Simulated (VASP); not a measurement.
# Hf (P6_3/mmc) in VASP: elastic constants with PBEsol

Aim: the elastic constants of Hf with PBEsol.

All numbers are computed with VASP 6.6.1; they aren't measurements. Logs are shortened: lines on timing, memory, paths and dates and some standing lists are left out, and cuts for length are marked.

## Step 1: The cell of the first run

Symmetry: P6_3/mmc, No. 194, hexagonal system. Conventional cell: a = 3.149 Å, b = 3.149 Å, c = 4.991 Å, α = 90.00°, β = 90.00°, γ = 120.00°. Hf (site symmetry -6m2) has 12 Hf at 3.09 to 3.15 Å within 4.1 Å.

## Step 2: Elastic constants, PBEsol

INCAR

```
SYSTEM = Hf
PREC = Accurate ; ENCUT = 500
EDIFF = 1E-8 ; ISMEAR = -1
SIGMA = 0.1 ; LREAL = .False.
LASPH = .True. ; NELM = 120
ALGO = Normal ; ISIF = 3
LWAVE = .False. ; LCHARG = .False.
GGA = PS ; NBANDS = 17
IBRION = 6 ; NFREE = 2
POTIM = 0.015 ; NSW = 1
GGA_COMPAT = .False.
```

KPOINTS

```
regular mesh
0
Gamma
  18 18 10
  0 0 0
```

POSCAR

```
Hf
1.0
    3.1487801238      0.0000000000      0.0000000000
   -1.5743900619      2.7269235781      0.0000000000
    0.0000000000      0.0000000000      4.9913290988
Hf
2
Direct
    0.3333333333      0.6666666667      0.2500000000
    0.6666666667      0.3333333333      0.7500000000
```

Potentials or basis: VASP PAW PBE potentials, release 64 (Hf_pv).

Command:

```
$ cat potpaw_PBE.64/Hf_pv/POTCAR > POTCAR
$ mpirun -np 1 vasp_std > vasp.out
```

OUTCAR:

```text
SYSTEM = Hf
   PREC = Accurate
   ENCUT = 500
   EDIFF = 1E-8
   ISMEAR = -1
   LREAL = .False.
   LASPH = .True.
   NELM = 120
   ISIF = 3
   GGA = PS
   IBRION = 6
   NFREE = 2
   POTIM = 0.015
   NSW = 1

 ion  position               nearest neighbor table
   1  0.333  0.667  0.250-   2 3.09   2 3.09   2 3.09   2 3.09   2 3.09   2 3.09
   2  0.667  0.333  0.750-   1 3.09   1 3.09   1 3.09   1 3.09   1 3.09   1 3.09

  LATTYP: Found a hexagonal cell.
 ALAT       =     3.1487801238
 C/A-ratio  =     1.5851627940

  Lattice vectors:

 A1 = (   3.1487801238,   0.0000000000,   0.0000000000)
 A2 = (  -1.5743900619,   2.7269235781,   0.0000000000)
 A3 = (   0.0000000000,   0.0000000000,   4.9913290988)

Analysis of symmetry for initial positions (statically):
=====================================================================
 Subroutine PRICEL returns:
 Original cell was already a primitive cell.

 Routine SETGRP: Setting up the symmetry group for a
 hexagonal supercell.

 Subroutine GETGRP returns: Found 24 space group operations
 (whereof 12 operations were pure point group operations)
 out of a pool of 24 trial point group operations.

The static configuration has the point symmetry D_3d.
 The point group associated with its full space group is D_6h.

Analysis of symmetry for dynamics (positions and initial velocities):
=====================================================================
 Subroutine PRICEL returns:
 Original cell was already a primitive cell.

 Routine SETGRP: Setting up the symmetry group for a
 hexagonal supercell.

 Subroutine GETGRP returns: Found 24 space group operations
 (whereof 12 operations were pure point group operations)
 out of a pool of 24 trial point group operations.

The dynamic configuration has the point symmetry D_3d.
 The point group associated with its full space group is D_6h.

 Subroutine INISYM returns: Found 24 space group operations
 (whereof 12 operations are pure point group operations),
 and found     1 'primitive' translations

----------------------------------------------------------------------------------------

                                     Primitive cell

  volume of cell :      42.8580

  direct lattice vectors                    reciprocal lattice vectors
     3.148780124  0.000000000  0.000000000     0.317583305  0.183356807  0.000000000
    -1.574390062  2.726923578  0.000000000     0.000000000  0.366713614  0.000000000
     0.000000000  0.000000000  4.991329099     0.000000000  0.000000000  0.200347439

  length of vectors
     3.148780124  3.148780124  4.991329099     0.366713614  0.366713614  0.200347439

  position of ions in fractional coordinates (direct lattice)
     0.333333333  0.666666667  0.250000000
     0.666666667  0.333333333  0.750000000

  ion indices of the primitive-cell ions
   primitive index   ion index
                 1           1
                 2           2

----------------------------------------------------------------------------------------

 KPOINTS: regular mesh

Automatic generation of k-mesh.
 Grid dimensions read from file:
 generate k-points for:   18   18   10

 Generating k-lattice:

  Cartesian coordinates                     Fractional coordinates (reciprocal lattice)
     0.017643517  0.010186489  0.000000000     0.055555556  0.000000000  0.000000000
     0.000000000  0.020372979  0.000000000     0.000000000  0.055555556  0.000000000
     0.000000000  0.000000000  0.020034744     0.000000000  0.000000000  0.100000000

  Length of vectors
     0.020372979  0.020372979  0.020034744

  Shift w.r.t. Gamma in fractional coordinates (k-lattice)
     0.000000000  0.000000000  0.000000000

 Subroutine IBZKPT returns following result:
 ===========================================

 Found    222 irreducible k-points:
[... 52 lines left out ...]
   ISIF   =      3    stress and relaxation
   ISYM   =      2    0-nonsym 1-usesym 2-fastsym
   POTIM  = 0.0150    time-step for ionic-motion
   TEBEG  =    0.0;   TEEND  =   0.0 temperature during run
   PSTRESS=    0.0 pullay stress
   NELECT =      20.0000    total number of electrons
   NUPDOWN=      -1.0000    fix difference up-down
   EMIN   =  10.00;   EMAX   =-10.00  energy-range for DOS
   EFERMI =   0.00;   METHOD = LEGACY
   ISMEAR =    -1;   SIGMA  =   0.10  broadening in eV -4-tet -1-fermi 0-gaus
   EFERMI_NEDOS =   21; number of points for ismear=-14 and -15
   IALGO  =     38    algorithm
   IMIX   =      4    mixing-type and parameters
     AMIX     =   0.40;   BMIX     =  1.00
     AMIX_MAG =   1.60;   BMIX_MAG =  1.00
  volume/ion in A,a.u.               =      21.43       144.61
  Fermi-wavevector in a.u.,A,eV,Ry     =   1.269817  2.399605 21.938498  1.612434
  Thomas-Fermi vector in A             =   2.402837
   LORBIT       =      0    0 simple, 1 ext, 2 COOP (PROOUT), +10 PAW based schemes
   GGA     = PS    functional components
   LHFCALC =     F    Hartree Fock is set to
   AEXX    =    0.0000 exact exchange contribution
   IVDW    =     0    specifies the selected vdW correction
   LEPSILON=     F    determine dielectric tensor
   LRPA    =     F    only Hartree local field effects (RPA)
 finite differences with symmetry
 non-spin polarized calculation
  energy-cutoff  :      500.00
  volume of cell :       42.86
 maximum number of plane-waves:      1100
 NGX is ok and might be reduce to    24

--------------------------------------- Ionic step        1  -------------------------------------------

 number of electron      19.9999994 magnetization

 Free energy of the ion-electron system (eV)
  ---------------------------------------------------
  ext. energy  EPLUGINS =         0.00000000
  ---------------------------------------------------
  free energy    TOTEN  =       -21.03209279 eV

  energy without entropy =      -20.97720332  energy(sigma->0) =      -21.00464806

------------------------ aborting loop because EDIFF is reached ----------------------------------------

  FORCE on cell =-STRESS in cart. coord.  units (eV):
  Direction    XX          YY          ZZ          XY          YZ          ZX
  --------------------------------------------------------------------------------------
  -------------------------------------------------------------------------------------
  Total        0.1689587      0.1689587      0.1437205     -0.0000000      0.0000000      0.0000000
  in kB        6.3162566      6.3162566      5.3727641     -0.0000000      0.0000000      0.0000000
  external PRESSURE =       6.0017591 kB  Pullay stress =       0.0000000 kB
[... 89 lines left out ...]
  FREE ENERGIE OF THE ION-ELECTRON SYSTEM (eV)
  ---------------------------------------------------
  free  energy   TOTEN  =       -21.0232648058 eV

  energy  without entropy=      -20.9682537157  energy(sigma->0) =      -20.99575926

[... ionic steps 4 to 14 ...]

--------------------------------------- Ionic step       15  -------------------------------------------

 number of electron      19.9999995 magnetization

------------------------ aborting loop because EDIFF is reached ----------------------------------------
[... 67 lines left out ...]
--------------------------------------- Ionic step       17  -------------------------------------------

 number of electron      19.9999996 magnetization

 Free energy of the ion-electron system (eV)
  ---------------------------------------------------
  ext. energy  EPLUGINS =         0.00000000
  ---------------------------------------------------
  free energy    TOTEN  =       -21.03164633 eV

  energy without entropy =      -20.97684115  energy(sigma->0) =      -21.00424374

 E-fermi :   5.0426     XC(G=0): -11.5894

 val. band max:        5.0418864439   @ k =   0.2222   0.2222   0.5000
 cond. band min:       5.0514958911   @ k =   0.2222   0.2222   0.5000
 fundamental gap:      0.0096094472
 Fermi energy:         5.0425523260

 k-point     1 :       0.0000    0.0000    0.0000
  band No.  band energies     occupation
      1     -25.9378      2.00000
      2     -25.0800      2.00000
      3     -25.0800      2.00000
      4     -24.9338      2.00000
      5     -24.9338      2.00000
      6     -24.9331      2.00000
[... 457 lines left out ...]
      4     -25.3182      2.00000
      5     -25.1853      2.00000
      6     -25.0868      2.00000
[... 9 lines left out ...]
     16      11.5703      0.00000
     17      12.1612      0.00000

 [... further k-points ...]
[... 5 lines left out ...]
  --------------------------------------------------------------------------------------
  -------------------------------------------------------------------------------------
  Total        0.1704656      0.1704656      0.1494761      0.0000000      0.0000000      0.0000000
  in kB        6.3725889      6.3725889      5.5879267      0.0000000      0.0000000      0.0000000
  external PRESSURE =       6.1110349 kB  Pullay stress =       0.0000000 kB
[... 17 lines left out ...]
  FREE ENERGIE OF THE ION-ELECTRON SYSTEM (eV)
  ---------------------------------------------------
  free  energy   TOTEN  =       -21.0316463284 eV

  energy  without entropy=      -20.9768411513  energy(sigma->0) =      -21.00424374

 INTERNAL STRAIN TENSORS FROM STRAINED CELLS
 ============================================

 INTERNAL STRAIN TENSOR FOR ION    1 for displacements in x,y,z  (eV/Angst):
          X           Y           Z          XY          YZ          ZX
  --------------------------------------------------------------------------------
  x    -0.00000     0.00000    -0.00000    -2.73119    -0.00000     0.00000
  y    -2.73845     2.74052     0.00000    -0.00007     0.00005    -0.00002
  z     0.00000     0.00000     0.00000    -0.00000     0.00232     0.00000

 INTERNAL STRAIN TENSORS FROM DISPLACED ATOMS
 ============================================

 INTERNAL STRAIN TENSOR FOR ION    1 for displacements in x,y,z  (eV/Angst):
          X           Y           Z          XY          YZ          ZX
  --------------------------------------------------------------------------------
  x     0.00000     0.00000     0.00000    -2.75140     0.00000     0.00000
  y    -2.75140     2.75140     0.00000    -0.00000     0.00000     0.00000
  z     0.00000     0.00000     0.00000     0.00000     0.00000     0.00000

 INTERNAL STRAIN TENSOR FOR ION    2 for displacements in x,y,z  (eV/Angst):
          X           Y           Z          XY          YZ          ZX
  --------------------------------------------------------------------------------
  x     0.00000     0.00000     0.00000     2.75140     0.00000     0.00000
  y     2.75140    -2.75140    -0.00000     0.00000     0.00000     0.00000
  z    -0.00000    -0.00000    -0.00000     0.00000     0.00000     0.00000

 Eigenvectors and eigenvalues of the dynamical matrix
 ----------------------------------------------------

   1 f  =    3.305338 THz    20.768053 2PiTHz  110.254217 cm-1    13.669775 meV
             X         Y         Z           dx          dy          dz
     -0.000000  1.817949  1.247832     0.000000   -0.000000    0.707107
      1.574390  0.908975  3.743497     0.000000    0.000000   -0.707107
[... 16 lines left out ...]
   5 f  =    0.000000 THz     0.000000 2PiTHz    0.000000 cm-1     0.000000 meV
             X         Y         Z           dx          dy          dz
     -0.000000  1.817949  1.247832     0.707107    0.000000    0.000000
      1.574390  0.908975  3.743497     0.707107    0.000000    0.000000

   6 f/i=    0.000000 THz     0.000000 2PiTHz    0.000001 cm-1     0.000000 meV
             X         Y         Z           dx          dy          dz
     -0.000000  1.817949  1.247832     0.000000    0.701912    0.085553
      1.574390  0.908975  3.743497     0.000000    0.701912    0.085553

--------------------------------------------------------------------------------------------------------

 ELASTIC MODULI CONTR FROM IONIC RELAXATION (kBar)
 Direction    XX          YY          ZZ          XY          YZ          ZX
 --------------------------------------------------------------------------------
 XX        -154.9691    154.9691      0.0000      0.0000      0.0000      0.0000
 YY         154.9691   -154.9691     -0.0000     -0.0000      0.0000      0.0000
 ZZ           0.0000     -0.0000     -0.0000     -0.0000      0.0000      0.0000
 XY           0.0000     -0.0000     -0.0000   -154.9691      0.0000      0.0000
 YZ           0.0000      0.0000      0.0000      0.0000      0.0000      0.0000
 ZX           0.0000      0.0000      0.0000      0.0000      0.0000      0.0000
 --------------------------------------------------------------------------------

 TOTAL ELASTIC MODULI (kBar)
 Direction    XX          YY          ZZ          XY          YZ          ZX
 --------------------------------------------------------------------------------
 XX        1865.0356    814.8311    746.2874      0.0000     -0.0000      0.0000
 YY         814.8311   1865.0356    746.2874     -0.0000      0.0000      0.0000
 ZZ         746.2874    746.2874   2115.5564     -0.0000     -0.0000      0.0000
 XY           0.0000     -0.0000     -0.0000    525.1022      0.0000      0.0000
 YZ          -0.0000      0.0000     -0.0000     -0.0000    489.2966      0.0000
 ZX           0.0000     -0.0000      0.0000      0.0000      0.0000    489.2966
 --------------------------------------------------------------------------------
```

Run time: 1.7 h. Hardware: 1 thread of Oxide Virtual Turin-like, shared host; peak memory 0.96 GiB.

Results:

```yaml
Voigt_bulk_modulus: 116 GPa
Highest_phonon_frequency_at_Γ: 110 cm⁻¹
```

Phonon frequencies in cm⁻¹ (negative: imaginary):
```
              q point      frequencies
(0.000, 0.000, 0.000)  0 0 0 75 75 110
```

Elastic tensor in Voigt notation (GPa, in the Cartesian axes of the cell as first typed):
```
187  81  75   0   0   0
 81 187  75   0   0   0
 75  75 212   0   0   0
  0   0   0  49   0   0
  0   0   0   0  49   0
  0   0   0   0   0  53
```

Clamped-ion elastic tensor (GPa):
```
202  66  75   0   0   0
 66 202  75   0   0   0
 75  75 212   0   0   0
  0   0   0  49   0   0
  0   0   0   0  49   0
  0   0   0   0   0  68
```

Caveat: the PAW data sets were made with another functional, which shifts forces and pressure a little; spin-orbit coupling is left out, which moves the levels of the heavy elements.
